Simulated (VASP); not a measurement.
# KScS2 (P1) in VASP: relaxation of cell and atoms with PBEsol

Aim: the relaxation of cell and atoms of KScS2 with PBEsol.

All numbers are computed with VASP 6.6.1; they aren't measurements. Logs are shortened: lines on timing, memory, paths and dates and some standing lists are left out, and cuts for length are marked.

**1. The cell of the first run**

The typed cell holds 8 atoms: a = 3.908 Å, b = 3.963 Å, c = 11.697 Å, α = 90.48°, β = 90.16°, γ = 89.98°.

**2. Relaxation of cell and atoms, PBEsol**

File INCAR:

```
SYSTEM = KScS2
PREC     = Accurate       ! precision mode
ENCUT    = 600            ! plane-wave cutoff, eV
EDIFF    = 1E-6           ! SCF threshold, eV
ISMEAR   = -1             ! smearing method
SIGMA    = 0.05           ! smearing width, eV
LREAL    = .False.        ! projectors in reciprocal space
LASPH    = .True.         ! aspherical terms in the spheres
NELM     = 100            ! most SCF steps
ALGO     = Normal         ! electronic algorithm
ISIF     = 3              ! what is computed and relaxed
LWAVE    = .False.        ! write WAVECAR
LCHARG   = .False.        ! write CHGCAR
GGA      = PS             ! functional
IBRION   = 2              ! ionic algorithm
NSW      = 100            ! ionic steps
EDIFFG   = -0.01          ! ionic threshold
```

File KPOINTS:

```
Automatic mesh
0
Gamma
  4 4 2
  0 0 0
```

File POSCAR:

```
KScS2
1.0
    3.9076169079      0.0006808659     -0.0056044512
    0.0006808659      3.9625439181     -0.0166664424
   -0.0166292404     -0.0494518137     11.6967239749
K S Sc
2 4 2
Direct
    0.4649837330     -0.0386690063      0.8933352745
    0.0318067708      0.5104890459      0.1225822970
    0.4938901893     -0.0051894364      0.1839693043
    0.0324998272      0.5126179209      0.4017532772
    0.4412364984      0.0366047289      0.5899004059
    0.0405006379      0.5047767172      0.8224534818
    0.5266313926      0.0340902001      0.3604920926
   -0.0091049612      0.5105417022      0.6251504344
```

Potentials or basis: VASP PAW PBE potentials, release 64 (K_sv, S, Sc_sv).

Command:

```console
> cat potpaw_PBE.64/K_sv/POTCAR potpaw_PBE.64/S/POTCAR potpaw_PBE.64/Sc_sv/POTCAR > POTCAR
> mpirun -np 1 vasp_std > vasp.out
```

OUTCAR:

```text
SYSTEM = KScS2
   PREC = Accurate
   ENCUT = 600
   EDIFF = 1E-6
   ISMEAR = -1
   LREAL = .False.
   LASPH = .True.
   NELM = 100
   ISIF = 3
   GGA = PS
   IBRION = 2
   NSW = 100
   EDIFFG = -0.01

 ion  position               nearest neighbor table
   1  0.465  0.961  0.893-   6 2.58   6 2.85   6 3.00   6 3.23   2 3.65
   2  0.032  0.510  0.123-   3 2.73   3 2.82   3 2.93   3 3.02   4 3.27   1 3.65
   3  0.494  0.995  0.184-   7 2.07   2 2.73   2 2.82   2 2.93   2 3.02
   4  0.032  0.513  0.402-   8 2.62   7 2.75   7 2.78   7 2.87   7 2.90   2 3.27
   5  0.441  0.037  0.590-   8 2.60   7 2.70   8 2.76   8 2.88   8 3.02
   6  0.041  0.505  0.822-   8 2.32   1 2.58   1 2.85   1 3.00   1 3.23
   7  0.527  0.034  0.360-   3 2.07   5 2.70   4 2.75   4 2.78   4 2.87   4 2.90
   8  0.991  0.511  0.625-   6 2.32   5 2.60   4 2.62   5 2.76   5 2.88   5 3.02

  LATTYP: Found a triclinic cell.
 ALAT       =    11.6968403323
 B/A-ratio  =     0.3387734562
 C/A-ratio  =     0.3340749190
 COS(alpha) =     0.0003520951
 COS(beta)  =     0.0028566436
 COS(gamma) =     0.0084339158

  Lattice vectors:

 A1 = (   0.0166292404,   0.0494518137, -11.6967239749)
 A2 = (   0.0006808659,   3.9625439181,  -0.0166664424)
 A3 = (   3.9076169079,   0.0006808659,  -0.0056044512)

Analysis of symmetry for initial positions (statically):
=====================================================================
 Subroutine PRICEL returns:
 Original cell was already a primitive cell.

 Routine SETGRP: Setting up the symmetry group for a
 triclinic supercell.

 Subroutine GETGRP returns: Found  1 space group operations
 (whereof  1 operations were pure point group operations)
 out of a pool of  2 trial point group operations.

The static configuration has the point symmetry C_1 .

Analysis of symmetry for dynamics (positions and initial velocities):
=====================================================================
 Subroutine PRICEL returns:
 Original cell was already a primitive cell.

 Routine SETGRP: Setting up the symmetry group for a
 triclinic supercell.

 Subroutine GETGRP returns: Found  1 space group operations
 (whereof  1 operations were pure point group operations)
 out of a pool of  2 trial point group operations.

The dynamic configuration has the point symmetry C_1 .

 Subroutine INISYM returns: Found  1 space group operations
 (whereof  1 operations are pure point group operations),
 and found     1 'primitive' translations

----------------------------------------------------------------------------------------

                                     Primitive cell

  volume of cell :     181.1097

  direct lattice vectors                    reciprocal lattice vectors
     3.907616908  0.000680866 -0.005604451     0.255910979 -0.000042443  0.000363649
     0.000680866  3.962543918 -0.016666442    -0.000042443  0.252367628  0.001066908
    -0.016629240 -0.049451814 11.696723975     0.000122559  0.000359574  0.085495718

  length of vectors
     3.907620986  3.962579026 11.696840332     0.255911241  0.252369887  0.085496562

  position of ions in fractional coordinates (direct lattice)
     0.464983733  0.961330994  0.893335275
     0.031806771  0.510489046  0.122582297
     0.493890189  0.994810564  0.183969304
     0.032499827  0.512617921  0.401753277
     0.441236498  0.036604729  0.589900406
     0.040500638  0.504776717  0.822453482
     0.526631393  0.034090200  0.360492093
     0.990895039  0.510541702  0.625150434

  ion indices of the primitive-cell ions
   primitive index   ion index
                 1           1
                 2           2
                 3           3
                 4           4
                 5           5
                 6           6
                 7           7
                 8           8

----------------------------------------------------------------------------------------

 KPOINTS: Automatic mesh

Automatic generation of k-mesh.
 Grid dimensions read from file:
 generate k-points for:    4    4    2

 Generating k-lattice:

  Cartesian coordinates                     Fractional coordinates (reciprocal lattice)
     0.063977745 -0.000010611  0.000090912     0.250000000  0.000000000  0.000000000
    -0.000010611  0.063091907  0.000266727     0.000000000  0.250000000 -0.000000000
     0.000061279  0.000179787  0.042747859     0.000000000  0.000000000  0.500000000

  Length of vectors
     0.063977810  0.063092472  0.042748281

  Shift w.r.t. Gamma in fractional coordinates (k-lattice)
     0.000000000  0.000000000  0.000000000

 Subroutine IBZKPT returns following result:
 ===========================================

 Found     20 irreducible k-points:

 Following reciprocal coordinates:
            Coordinates               Weight
  0.000000  0.000000  0.000000      1.000000
  0.250000  0.000000  0.000000      2.000000
  0.500000  0.000000  0.000000      1.000000
  0.000000  0.250000 -0.000000      2.000000
  0.250000  0.250000 -0.000000      2.000000
  0.500000  0.250000 -0.000000      2.000000
[... 12 lines left out ...]
  0.250000  0.500000  0.500000      2.000000
  0.500000  0.500000  0.500000      1.000000
   k-points           NKPTS =     20   k-points in BZ     NKDIM =     20   number of bands    NBANDS=     38
   number of dos      NEDOS =    301   number of ions     NIONS =      8
   total plane-waves  NPLWV =  98304
   dimension x,y,z NGX =    32 NGY =   32 NGZ =   96
   dimension x,y,z NGXF=    64 NGYF=   64 NGZF=  192
   ions per type =               2   4   2
   NGX,Y,Z   is equivalent  to a cutoff of  13.61, 13.43, 13.64 a.u.
   NGXF,Y,Z  is equivalent  to a cutoff of  27.23, 26.85, 27.29 a.u.
 SYSTEM =  KScS2
   PREC   = accura    normal or accurate (medium, high low for compatibility)
   ISTART =      0    job   : 0-new  1-cont  2-samecut
   ICHARG =      2    charge: 1-file 2-atom 10-const
   ISPIN  =      1    spin polarized calculation?
   LNONCOLLINEAR =      F non collinear calculations
   LSORBIT =      F    spin-orbit coupling
   LASPH  =      T    aspherical Exc in radial PAW
   ENCUT  =  600.0 eV  44.10 Ry    6.64 a.u.   7.80  7.91 23.36*2*pi/ulx,y,z
   NELM   =    100;   NELMIN=  2; NELMDL= -5     # of ELM steps
   EDIFF  = 0.1E-05   stopping-criterion for ELM
   LREAL  =      F    real-space projection
   EDIFFG = -.1E-01   stopping-criterion for IOM
   NSW    =    100    number of steps for IOM
   IBRION =      2    ionic relax: 0-MD 1-quasi-New 2-CG
   NFREE  =      1    steps in history (QN), initial steepest desc. (CG)
   ISIF   =      3    stress and relaxation
   ISYM   =      2    0-nonsym 1-usesym 2-fastsym
   POTIM  = 0.5000    time-step for ionic-motion
   TEBEG  =    0.0;   TEEND  =   0.0 temperature during run
   PSTRESS=    0.0 pullay stress
   NELECT =      64.0000    total number of electrons
   NUPDOWN=      -1.0000    fix difference up-down
   EMIN   =  10.00;   EMAX   =-10.00  energy-range for DOS
   EFERMI =   0.00;   METHOD = LEGACY
   ISMEAR =    -1;   SIGMA  =   0.05  broadening in eV -4-tet -1-fermi 0-gaus
   EFERMI_NEDOS =   21; number of points for ismear=-14 and -15
   IALGO  =     38    algorithm
   IMIX   =      4    mixing-type and parameters
     AMIX     =   0.40;   BMIX     =  1.00
     AMIX_MAG =   1.60;   BMIX_MAG =  1.00
  volume/ion in A,a.u.               =      22.64       152.77
  Fermi-wavevector in a.u.,A,eV,Ry     =   1.157411  2.187190 18.226366  1.339600
  Thomas-Fermi vector in A             =   2.294023
   LORBIT       =      0    0 simple, 1 ext, 2 COOP (PROOUT), +10 PAW based schemes
   GGA     = PS    functional components
   LHFCALC =     F    Hartree Fock is set to
   AEXX    =    0.0000 exact exchange contribution
   IVDW    =     0    specifies the selected vdW correction
   LEPSILON=     F    determine dielectric tensor
   LRPA    =     F    only Hartree local field effects (RPA)
 conjugate gradient relaxation of ions
 non-spin polarized calculation
  energy-cutoff  :      600.00
  volume of cell :      181.11
 maximum number of plane-waves:      6064
   NGX = 15   NGY = 15   NGZ = 47

--------------------------------------- Ionic step        1  -------------------------------------------

 number of electron      63.9999999 magnetization

 Free energy of the ion-electron system (eV)
  ---------------------------------------------------
  ext. energy  EPLUGINS =         0.00000000
  ---------------------------------------------------
  free energy    TOTEN  =       -44.25410168 eV

  energy without entropy =      -44.25408717  energy(sigma->0) =      -44.25409442

------------------------ aborting loop because EDIFF is reached ----------------------------------------

  FORCE on cell =-STRESS in cart. coord.  units (eV):
  Direction    XX          YY          ZZ          XY          YZ          ZX
  --------------------------------------------------------------------------------------
  -------------------------------------------------------------------------------------
  Total        1.4454825      1.8271711     10.0912627      0.8923066      1.4985298      2.4836024
  in kB       12.7873843     16.1639731     89.2718232      7.8937437     13.2566648     21.9710574
  external PRESSURE =      39.4077269 kB  Pullay stress =       0.0000000 kB
[... 107 lines left out ...]
  FREE ENERGIE OF THE ION-ELECTRON SYSTEM (eV)
  ---------------------------------------------------
  free  energy   TOTEN  =       -44.8915254500 eV

  energy  without entropy=      -44.8912485196  energy(sigma->0) =      -44.89138698

 E-fermi :   2.6238     XC(G=0):  -9.3856

 val. band max:        2.3812988874   @ k =  -0.0000  -0.0000   0.5000
 cond. band min:       2.8529083359   @ k =   0.0000   0.0000   0.0000
 fundamental gap:      0.4716094484
 Fermi energy:         2.6238011451

 k-point     1 :       0.0000    0.0000    0.0000
  band No.  band energies     occupation
      1     -46.9125      2.00000
      2     -46.8635      2.00000
      3     -26.0678      2.00000
      4     -25.9935      2.00000
      5     -25.6711      2.00000
      6     -25.6700      2.00000
[... 809 lines left out ...]
     37       5.2775      0.00000
     38       5.3069      0.00000

[... ionic steps 4 to 44 ...]

--------------------------------------- Ionic step       45  -------------------------------------------

 number of electron      64.0000000 magnetization

------------------------ aborting loop because EDIFF is reached ----------------------------------------

  FORCE on cell =-STRESS in cart. coord.  units (eV):
  Direction    XX          YY          ZZ          XY          YZ          ZX
  --------------------------------------------------------------------------------------
  -------------------------------------------------------------------------------------
  Total       -0.0200699     -0.0013495     -0.0382599      0.0126126      0.0053789     -0.0022642
  in kB       -0.1764815     -0.0118669     -0.3364324      0.1109069      0.0472987     -0.0199103
  external PRESSURE =      -0.1749270 kB  Pullay stress =       0.0000000 kB
[... 69 lines left out ...]
  energy  without entropy=      -45.2718816929  energy(sigma->0) =      -45.27281931

--------------------------------------- Ionic step       47  -------------------------------------------

 number of electron      64.0000000 magnetization

 Free energy of the ion-electron system (eV)
  ---------------------------------------------------
  ext. energy  EPLUGINS =         0.00000000
  ---------------------------------------------------
  free energy    TOTEN  =       -45.27377945 eV

  energy without entropy =      -45.27190809  energy(sigma->0) =      -45.27284377

 E-fermi :   2.6580     XC(G=0):  -9.4475

 val. band max:        2.4577487954   @ k =  -0.0000  -0.0000   0.5000
 cond. band min:       2.8314173234   @ k =   0.0000   0.0000   0.0000
 fundamental gap:      0.3736685280
 Fermi energy:         2.6579691344

 k-point     1 :       0.0000    0.0000    0.0000
  band No.  band energies     occupation
      1     -46.7531      2.00000
      2     -46.7491      2.00000
      3     -25.9719      2.00000
      4     -25.9267      2.00000
      5     -25.5167      2.00000
      6     -25.5165      2.00000
[... 844 lines left out ...]
  FREE ENERGIE OF THE ION-ELECTRON SYSTEM (eV)
  ---------------------------------------------------
  free  energy   TOTEN  =       -45.2737794483 eV

  energy  without entropy=      -45.2719080856  energy(sigma->0) =      -45.27284377

 reached required accuracy - stopping structural energy minimisation
```

Wall time 64 min (1 thread of Intel Xeon Platinum 8488C (Sapphire Rapids), shared host); peak memory 0.42 GiB.

Results:

```
Free energy                           : -45.2738 eV
Relaxed volume                        : 22.76 Å³/atom
Relaxed cell                          : a = 3.944 Å, b = 3.945 Å, c = 11.698 Å, α = 90.02°, β = 90.02°, γ = 90.01°
Space group after relaxing (to 0.1 Å) : P2_1 (No. 4)
Energy gained by relaxing             : 127.5 meV/atom
Ionic steps                           : 47
Pressure after relaxing               : 0.0 GPa
Largest force after relaxing          : 0.008 eV/Å
Band gap on the k mesh                : 0.37 eV
```

Forces in eV/Å, atoms in the order of the input:
```
K    0.003 -0.002 -0.006
K    0.006  0.000 -0.005
S   -0.006 -0.006  0.001
S   -0.001  0.005 -0.002
S   -0.003  0.005  0.005
S    0.003  0.001  0.001
Sc  -0.005 -0.004  0.001
Sc   0.003  0.000  0.005
```

The path:
| step | energy change (eV) | largest force (eV/Å) | pressure (GPa) | volume (Å³) |
| --- | --- | --- | --- | --- |
| 1 | 0.0000 | 5.2641 | 3.94 | 181.11 |
| 3 | -0.6374 | 1.4834 | -1.01 | 187.56 |
| 5 | -0.8439 | 0.6068 | -0.36 | 185.87 |
| 7 | -0.9394 | 0.3960 | -0.39 | 184.64 |
| 9 | -0.9658 | 0.2849 | 0.29 | 182.35 |
| 11 | -0.9849 | 0.2008 | 0.33 | 181.80 |
| 13 | -0.9958 | 0.1462 | 0.12 | 181.69 |
| 15 | -1.0055 | 0.2143 | 0.01 | 182.59 |
| 17 | -1.0102 | 0.1006 | -0.28 | 183.07 |
| 19 | -1.0142 | 0.0647 | 0.20 | 181.77 |
| 21 | -1.0160 | 0.0764 | -0.01 | 182.31 |
| 23 | -1.0167 | 0.0487 | 0.02 | 182.45 |
| 25 | -1.0174 | 0.0430 | -0.16 | 182.83 |
| 27 | -1.0179 | 0.0386 | -0.03 | 182.46 |
| 29 | -1.0183 | 0.0343 | 0.03 | 182.14 |
| 31 | -1.0187 | 0.0234 | 0.02 | 182.17 |
| 33 | -1.0189 | 0.0265 | -0.04 | 182.34 |
| 35 | -1.0191 | 0.0159 | -0.02 | 182.27 |
| 37 | -1.0192 | 0.0143 | 0.00 | 182.13 |
| 39 | -1.0193 | 0.0145 | 0.02 | 182.06 |
| 41 | -1.0195 | 0.0190 | 0.02 | 182.12 |
| 43 | -1.0196 | 0.0156 | -0.02 | 182.26 |
| 45 | -1.0197 | 0.0131 | -0.02 | 182.20 |
| 47 | -1.0197 | 0.0082 | 0.01 | 182.04 |

Final structure:
```yaml
crystal:
  lattice:
    - [3.94443, -0.00049, -0.00172]
    - [-0.00041, 3.94523, -0.00062]
    - [0.00197, -0.00275, 11.69818]
  atoms:
    - { symbol: K, position: [0.50137, 0.00546, 0.88874] }
    - { symbol: K, position: [0.00349, 0.50651, 0.11174] }
    - { symbol: S, position: [0.50391, 0.00635, 0.17927] }
    - { symbol: S, position: [0.00317, 0.50360, 0.39802] }
    - { symbol: S, position: [0.50414, 0.00396, 0.60161] }
    - { symbol: S, position: [0.00142, 0.50491, 0.82050] }
    - { symbol: Sc, position: [0.50968, 0.02027, 0.37637] }
    - { symbol: Sc, position: [0.99526, 0.51419, 0.62338] }
```

Levels at points of the mesh, in eV from the valence-band top:
```
           k point  band 30  band 31  band 32  band 33  band 34  band 35
(0.00, 0.00, 0.00)    -0.22    -0.03    -0.03     0.37     1.07     1.87
(0.50, 0.00, 0.00)    -1.12    -0.46    -0.46     2.65     2.68     2.78
(0.00, 0.50, 0.00)    -1.12    -0.46    -0.46     2.66     2.68     2.78
(0.50, 0.50, 0.00)    -1.10    -0.91    -0.91     2.15     2.15     2.92
(0.00, 0.00, 0.50)    -0.25     0.00     0.00     0.37     1.06     1.87
(0.50, 0.00, 0.50)    -0.95    -0.47    -0.46     2.61     2.64     2.77
(0.00, 0.50, 0.50)    -0.95    -0.47    -0.46     2.62     2.63     2.79
(0.50, 0.50, 0.50)    -1.20    -0.89    -0.89     2.21     2.21     2.88
```

Caveat: semilocal functionals underestimate gaps, and a narrow one can read as zero; the PAW data sets were made with another functional, which shifts forces and pressure a little.
